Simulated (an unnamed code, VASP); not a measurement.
P in VASP and in the unnamed code

File INCAR:

```
SYSTEM = P
  ALGO = Normal
  EDIFF = 1E-7
  EDIFFG = -0.04
  ENCUT = 600
  GGA = PE
  IBRION = 2
  ISIF = 3
  ISMEAR = 0
  LASPH = .TRUE.
  LCHARG = .FALSE.
  LREAL = .FALSE.
  LWAVE = .FALSE.
  NELM = 80
  NSW = 90
  PREC = Accurate
  SIGMA = 0.1
```

KPOINTS

```
k-points
0
G
  6 6 8
  0 0 0
```

File POSCAR:

```
P
1.0
    3.3623545600      0.0000000000      0.0000000000
    0.0000000000      3.3623545600      0.0000000000
    0.0000000000      0.0000000000      1.8777433300
P
1
Direct
    0.5000000000      0.5000000000      0.5000000000
```

Input for the unnamed code:

```yaml
crystal:
  lattice:
    - [3.36235456, 0.0, 0.0]
    - [0.0, 3.36235456, 0.0]
    - [0.0, 0.0, 1.87774333]
  atoms:
    - { symbol: P, position: [0.5, 0.5, 0.5] }
basis:
  ecutwfc: 420
kpoints:
  mp_grid: { grid: [6, 6, 8] }
hamiltonian:
  xc: pbe
scf:
  occupations: { method: gaussian, width: 0.1 }
  lower_state_search: "off"
output:
  forces: true
  stress: true
  eigenvalues: true
relax:
  adjacent_minimum: "off"
  f_tol: 0.04
  max_steps: 70
  cell: { stress_tol: 0.4 }
```

Alike in both runs: task relaxation of cell and atoms; functional PBE; k mesh 6 × 6 × 8; occupations gaussian, width 0.1 eV; no spin polarisation.

```csv
,VASP,unnamed code
version,VASP 6.6.1,unnamed code
potentials or method,"VASP PAW PBE potentials, release 64 (P), cutoff 600 eV","scalar-relativistic, plane waves, PAW"
valence electrons in the cell,5,5
```

|  | VASP | unnamed code | unnamed code less VASP |
| --- | --- | --- | --- |
| gap on the k mesh at the Fermi level, each at its own relaxed structure (eV) | none | none | - |
| relaxed volume (Å³/atom) | 14.61 | 14.61 | +0.001 |
| relaxed cell length with the largest relative difference (Å) | 2.464 | 2.463 | -0.0009 |

A gap of «none» marks a metal or a gap that the smearing closes.

The k mesh is coarse, so the values compare programs but aren't converged. Noted on VASP's run: the volume moved by over 15 %.

How long it took:

|  | VASP | unnamed code |
| --- | --- | --- |
| wall time | not given | 9.8 s |
| run on | 1 core | 1 thread |
| processor | Intel Xeon Platinum 8175M (Skylake/Cascade Lake) | Arm Neoverse V2 |
| launch command | `mpirun -np 1 vasp_std > vasp.out` | `dft run input.yaml --threads 1 --pin off --max-ram 2048MiB --backend cpu --events-out ev --progress --plain --runs-dir out` |

Each time is that of a single run on a shared host, so it is rough. The unnamed code's time covers its whole relaxation, of 16 steps. The unnamed code was a development build.
